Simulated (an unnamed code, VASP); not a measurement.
## NaTlS2: VASP beside the unnamed code

INCAR

```
SYSTEM = NaTlS2
  PREC = Accurate
  ENCUT = 520
  EDIFF = 1E-6
  ISMEAR = -1
  SIGMA = 0.02
  LREAL = .False.
  LASPH = .True.
  NELM = 80
  ALGO = Normal
  ISIF = 2
  LWAVE = .False.
  LCHARG = .True.
  GGA = PE
  LELF = .True.
  LVHAR = .True.
  NBANDS = 42
```

The input KPOINTS:

```
regular mesh
0
Gamma
  6 6 6
  0 0 0
```

File POSCAR:

```
NaTlS2
1.0
   -3.2515623711      3.2515623711      5.2850720624
    3.2515623711     -3.2515623711      5.2850720624
    3.2515623711      3.2515623711     -5.2850720624
Na S Tl
2 4 2
Direct
    0.0000000000      0.0000000000      0.0000000000
    0.7500000000      0.2500000000      0.5000000000
    0.3750000000      0.4032767519      0.5282767519
    0.1532767519      0.6250000000      0.0282767519
    0.8750000000      0.8467232481      0.4717232481
    0.5967232481      0.1250000000     -0.0282767519
    0.5000000000      0.5000000000      0.0000000000
    0.2500000000      0.7500000000      0.5000000000
```

Input for the unnamed code:

```yaml
crystal:
  lattice:
    - [-3.2515623711, 3.2515623711, 5.2850720624]
    - [3.2515623711, -3.2515623711, 5.2850720624]
    - [3.2515623711, 3.2515623711, -5.2850720624]
  atoms:
    - { symbol: Na, position: [0.0, 0.0, 0.0] }
    - { symbol: S, position: [0.375, 0.4032767519, 0.5282767519] }
    - { symbol: Na, position: [0.75, 0.25, 0.5] }
    - { symbol: S, position: [0.1532767519, 0.625, 0.0282767519] }
    - { symbol: Tl, position: [0.5, 0.5, 0.0] }
    - { symbol: S, position: [0.875, 0.8467232481, 0.4717232481] }
    - { symbol: Tl, position: [0.25, 0.75, 0.5] }
    - { symbol: S, position: [0.5967232481, 0.125, -0.0282767519] }
kpoints:
  mp_grid: { grid: [6, 6, 6] }
  band_path:
    path:
      - [[0.0, 0.0, 0.0], [1.249498461051e-17, -1.249498461051e-17, 0.5], [0.25, 0.25, 0.25], [-1.352023651521e-17, 0.5, 1.352023651521e-17], [0.0, 0.0, 0.0], [0.5, 0.5, -0.5], [0.3446285880498, 0.6553714119502, -0.3446285880498]]
      - [[-0.3446285880498, 0.3446285880498, 0.3446285880498], [0.0, 0.0, 0.0]]
      - [[1.249498461051e-17, -1.249498461051e-17, 0.5], [-0.1892571760995, 0.1892571760995, 0.5]]
      - [[0.5, 0.5, -0.1892571760995], [0.5, 0.5, -0.5]]
    npoints: 10
hamiltonian:
  xc: pbe
scf:
  occupations: { method: fermi_dirac, width: 0.02 }
  n_extra_bands: 6
output:
  forces: true
  stress: true
  eigenvalues: true
```

Alike in both runs: task single point; functional PBE; k mesh 6 × 6 × 6; occupations fermi-dirac, width 0.02 eV; no spin polarisation.

|  | VASP | unnamed code |
| --- | --- | --- |
| version | VASP 6.6.1 | unnamed code |
| potentials or method | VASP PAW PBE potentials, release 64 (Na_pv, S, Tl_d) | plane waves, PAW |
| plane-wave cutoff (eV) | 520 | 420 |
| valence electrons in the cell | 64 | 68 |

|  | VASP | unnamed code | unnamed code less VASP |
| --- | --- | --- | --- |
| gap on the k mesh at the Fermi level (eV) | 1.16 | 1.15 | -0.005 |
| pressure (GPa) | 1.2 | 1.3 | +0.06 |
| rms of the force components (eV/Å) | 0.049 | 0.053 | +0.0046 |

VASP's potentials hold 64 valence electrons a cell and the unnamed code's 68, so a difference there can come from the potentials and not from the codes.

Neither program's run includes spin-orbit coupling.

How long it took:

|  | VASP | unnamed code |
| --- | --- | --- |
| wall time | not given | 18 s |
| run on | 1 core | 2 threads |
| processor | virtual AMD Turin | AMD EPYC 7R13 (Zen 3) |
| launch command | `mpirun -np 1 vasp_std > vasp.out` | `dft run input.yaml --threads 2 --pin off --max-ram 18432MiB --backend cpu --events-out ev --progress --plain --runs-dir out` |

Each time is that of a single run on a host shared with other jobs, which can slow it. A time includes anything else that the run computed. The unnamed code was a development build.
